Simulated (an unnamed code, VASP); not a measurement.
## One calculation of Hf2ClO4, two programs

INCAR

```
PREC = Accurate
ENCUT = 520
EDIFF = 1E-6
ISMEAR = 0
SIGMA = 0.05
LREAL = False
LASPH = True
NELM = 200
ALGO = Normal
ISIF = 2
LWAVE = False
LCHARG = True
ISPIN = 2
MAGMOM = 0 0 0 0 0 0 1
LORBIT = 11
LMAXMIX = 4
LDIPOL = True
IDIPOL = 3
DIPOL = 0.5 0.5 0.320
GGA = PE
IVDW = 12
LELF = True
LVHAR = True
LVACPOTAV = True
NBANDS = 38
GGA_COMPAT = False
NELMDL = -8
```

KPOINTS

```
Automatic mesh
0
Gamma
  9 9 1
```

The input POSCAR:

```
Hf2ClO4
1.0
    3.5874453701      0.0000000000      0.0000000000
   -1.7937226850      3.1068188252      0.0000000000
    0.0000000000      0.0000000000     21.4612281329
O Hf Cl
4 2 1
Direct
    0.0000000000      0.0000000000      0.1863826234
    0.3333333333      0.6666666667      0.2546251504
    0.6666666667      0.3333333333      0.3182215794
    0.0000000000      0.0000000000      0.3895969085
    0.6666666667      0.3333333333      0.2205038869
    0.3333333333      0.6666666667      0.3527665830
    0.0000000000      0.0000000000      0.5200647448
```

Input for the unnamed code:

```yaml
crystal:
  lattice:
    - [3.5874453701, 0.0, 0.0]
    - [-1.793722685, 3.1068188252, 0.0]
    - [0.0, 0.0, 21.4612281329]
  atoms:
    - { symbol: O, position: [0.0, 0.0, 0.1863826234] }
    - { symbol: Hf, position: [0.6666666667, 0.3333333333, 0.2205038869] }
    - { symbol: O, position: [0.3333333333, 0.6666666667, 0.2546251504] }
    - { symbol: O, position: [0.6666666667, 0.3333333333, 0.3182215794] }
    - { symbol: Hf, position: [0.3333333333, 0.6666666667, 0.352766583] }
    - { symbol: O, position: [0.0, 0.0, 0.3895969085] }
    - { symbol: Cl, position: [0.0, 0.0, 0.5200647448], spin: 1.0 }
basis:
  ecutwfc: 420
kpoints:
  mp_grid: { grid: [9, 9, 1] }
hamiltonian:
  xc: pbe
  pseudopotentials: { kind: paw, paw: { folder: soft_1 } }
  dispersion: d3bj
scf:
  occupations: { method: gaussian, width: 0.05 }
output:
  forces: true
  eigenvalues: true
  populations: true
magnetization:
  spin_polarized: true
efield:
  axis: 3
  dipole_correction: true
  ramp_width: 0.04
```

Alike in both runs: task single point; functional PBE; dispersion D3(BJ); k mesh 9 × 9 × 1; occupations gaussian, width 0.05 eV; collinear spin.

|  | VASP | unnamed code |
| --- | --- | --- |
| version | VASP 6.6.1 | unnamed code |
| potentials or method | VASP PAW PBE potentials, release 64 (O, Hf_pv, Cl) | scalar-relativistic, plane waves, PAW |
| plane-wave cutoff (eV) | 520 | 420 |
| valence electrons in the cell | 51 | 83 |

VASP gave:

| Item | Value |
| --- | --- |
| gap on the k mesh at the Fermi level (eV) | none |
| rms of the force components (eV/Å) | 0.236 |
| net moment per atom (μB) | 0.14 |
| size of the moment on the site where the two differ most (μB) | 0.70 |
| work function, face that differs most (eV) | 7.82 |

Estimate the unnamed code's values.

gap on the k mesh at the Fermi level (eV): none; rms of the force components (eV/Å): 0.231; net moment per atom (μB): 0.14; size of the moment on the site where the two differ most (μB): 0.80; work function, face that differs most (eV): 7.82.

Site moments also hang on the region over which each program counts them. A gap of «none» marks a metal or a gap that the smearing closes. VASP's potentials hold 51 valence electrons a cell and the unnamed code's 83, so a difference there can come from the potentials and not from the codes.

Spin-orbit coupling is off throughout.

How long it took:

- unnamed code: 56 s of wall time on 1 thread of an Arm Neoverse V2, started by `dft run input.yaml --threads 1 --pin off --max-ram 3072MiB --backend cpu --events-out ev --progress --plain --runs-dir out`.

Each time is that of a single run on a shared host, so it is rough. A run may also have computed things that aren't shown. The unnamed code was a development build. These times show the scale of the cost.
